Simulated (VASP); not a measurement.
A run of VASP 6.6.1:

The input INCAR:

```
ALGO = Normal
EDIFF = 1E-6
ENCUT = 500
GGA = PE
GGA_COMPAT = F
ISIF = 2
ISMEAR = 0
LASPH = T
LCHARG = T
LELF = T
LREAL = F
LVHAR = T
LWAVE = F
NBANDS = 24
NELM = 120
PREC = Accurate
SIGMA = 0.1
```

The input KPOINTS:

```
k-points
0
Gamma
  6 6 2
```

The input POSCAR:

```
B3As4
1.0
    3.4121705465      0.0000000000      0.0000000000
   -1.7060852732      2.9550263753      0.0000000000
    0.0000000000      0.0000000000     10.4998713820
B As
3 4
Direct
    0.0000000000      0.0000000000      0.0830744273
    0.0000000000      0.0000000000      0.9169255727
    0.0000000000      0.0000000000      0.5000000000
    0.3333333333      0.6666666667      0.3901211395
    0.6666666667      0.3333333333      0.6098788605
    0.6666666667      0.3333333333      0.8508595210
    0.3333333333      0.6666666667      0.1491404790
```

Potentials or basis: VASP PAW PBE potentials, release 64 (B, As).

Launch:

```console
$ cat potpaw_PBE.64/B/POTCAR potpaw_PBE.64/As/POTCAR > POTCAR
$ mpirun -np 1 vasp_std > vasp.out
```

Hardware: 1 thread of Intel(R) Xeon(R) Platinum 8375C CPU @ 2.90GHz (Ice Lake) (shared host).

Q: How long does it take, and how much memory?

A: Wall time 36 s on 1 thread of Intel(R) Xeon(R) Platinum 8375C CPU @ 2.90GHz (Ice Lake), with other jobs on the host, peak memory 0.23 GiB. Counts: scf iterations 14, k points 14.
